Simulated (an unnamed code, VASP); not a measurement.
## Si2Bi2S: VASP beside the unnamed code

The input INCAR:

```
SYSTEM = Si2Bi2S
PREC = Accurate ; ENCUT = 600
EDIFF = 1E-6 ; ISMEAR = 0
SIGMA = 0.1 ; LREAL = .False.
LASPH = .True. ; NELM = 100
ALGO = Normal ; ISIF = 3
LWAVE = .False. ; LCHARG = .False.
GGA = PE ; IBRION = 2
NSW = 90 ; EDIFFG = -0.04
```

File KPOINTS:

```
regular mesh
0
Gamma
  6 6 4
  0 0 0
```

File POSCAR:

```
Si2Bi2S
1.0
    4.2168138800      0.0000000000      0.0000000000
   -2.1084069400      3.6518679400      0.0000000000
    0.0000000000      0.0000000000      7.3637217800
Si Bi S
2 2 1
Direct
    0.0000000000      0.0000000000      0.8584766100
    0.0000000000      0.0000000000      0.1415233900
    0.3333333300      0.6666666700      0.0000000000
    0.0000000000      0.0000000000      0.5000000000
    0.6666666700      0.3333333300      0.0000000000
```

Input for the unnamed code:

```yaml
crystal:
  lattice:
    - [4.21681388, 0.0, 0.0]
    - [-2.10840694, 3.65186794, 0.0]
    - [0.0, 0.0, 7.36372178]
  atoms:
    - { symbol: Si, position: [0.0, 0.0, 0.85847661] }
    - { symbol: Si, position: [0.0, 0.0, 0.14152339] }
    - { symbol: Bi, position: [0.33333333, 0.66666667, 0.0] }
    - { symbol: Bi, position: [0.0, 0.0, 0.5] }
    - { symbol: S, position: [0.66666667, 0.33333333, 0.0] }
basis:
  ecutwfc: 420
kpoints:
  mp_grid: { grid: [6, 6, 4] }
hamiltonian:
  xc: pbe
scf:
  occupations: { method: gaussian, width: 0.1 }
  lower_state_search: "off"
output:
  forces: true
  stress: true
  eigenvalues: true
relax:
  adjacent_minimum: "off"
  f_tol: 0.04
  max_steps: 70
  cell: { stress_tol: 0.4 }
```

Alike in both runs: task relaxation of cell and atoms; functional PBE; k mesh 6 × 6 × 4; occupations gaussian, width 0.1 eV; no spin polarisation.

```csv
,VASP,unnamed code
version,VASP 6.6.1,unnamed code
potentials or method,"VASP PAW PBE potentials, release 64 (Si, Bi_d, S), cutoff 600 eV","scalar-relativistic, plane waves, PAW"
valence electrons in the cell,44,44
```

```csv
,VASP,unnamed code,unnamed code less VASP
"gap on the k mesh at the Fermi level, each at its own relaxed structure (eV)",none,none,-
relaxed volume (Å³/atom),33.34,33.10,-0.249
relaxed length of the cell vector where the two differ most in proportion (Å),4.947,4.929,-0.0186
```

A gap of «none» marks a metal or a gap that the smearing closes.

Neither program's run includes spin-orbit coupling. Noted on VASP's run: the volume moved by over 15 %.

Cost of the runs:

|  | VASP | unnamed code |
| --- | --- | --- |
| wall time | not given | 136 s |
| run on | 1 core | 1 thread |
| processor | Intel Xeon 8259CL | Intel Xeon at 2.5 GHz (Skylake/Cascade Lake) |
| launch command | `mpirun -np 1 vasp_std > vasp.out` | `dft run input.yaml --threads 1 --pin off --max-ram 2560MiB --backend cpu --events-out ev --progress --plain --runs-dir out` |

Each run was timed once on a shared host, so it is rough. The unnamed code's time covers its whole relaxation, of 9 steps. The unnamed code was a development build. These times show the scale of the cost.
